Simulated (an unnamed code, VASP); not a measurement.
**Two plane-wave programs on Cs2AgBiBr6**

```
Cs Ag Bi Br
1.0
     0.00000    5.59369    5.59369
     5.59369    0.00000    5.59369
     5.59369    5.59369    0.00000
Cs Ag Bi Br
2 1 1 6
Direct
  0.25000 0.25000 0.25000
  0.75000 0.75000 0.75000
  0.50000 0.50000 0.50000
  0.00000 0.00000 0.00000
  0.25391 0.74609 0.25391
  0.25391 0.74609 0.74609
  0.74609 0.25391 0.74609
  0.74609 0.25391 0.25391
  0.25391 0.25391 0.74609
  0.74609 0.74609 0.25391
```

Alike in both runs: task single point; functional PBEsol; k mesh 4 × 4 × 4; occupations gaussian, width 0.02 eV; no spin polarisation.

|  | VASP | unnamed code |
| --- | --- | --- |
| version | VASP 6.6.1 | unnamed code |
| potentials or method | VASP PAW PBE potentials, release 64 (Cs_sv, Ag, Bi_d, Br) | scalar-relativistic, plane waves, PAW |
| plane-wave cutoff (eV) | 520 | 420 |
| valence electrons in the cell | 86 | 94 |

VASP gave:

| Item | Value |
| --- | --- |
| gap on the k mesh at the Fermi level (eV) | 1.10 |
| least direct gap on the mesh (eV) | 2.33 |
| pressure (GPa) | 0.0 |

Task: What did the unnamed code give for the same quantities?

Result: gap on the k mesh at the Fermi level (eV): 1.09; least direct gap on the mesh (eV): 2.33; pressure (GPa): 0.0.

VASP's potentials were made for PBE, not for PBEsol. With one functional, cell and mesh, what is left measures potentials, basis and numerics. VASP's potentials hold 86 valence electrons a cell and the unnamed code's 94, so a difference there can come from the potentials and not from the codes.

Spin-orbit coupling is off throughout.

How long it took:

- unnamed code: 70 s of wall time on 2 threads of an Arm Neoverse V2, started by `dft run input.yaml --threads 2 --pin off --max-ram 5120MiB --backend cpu --events-out ev --progress --plain --runs-dir out`.

Each time is that of a single run on a shared host, so it is rough. A time includes anything else that the run computed. The unnamed code was a development build. These times show the scale of the cost.
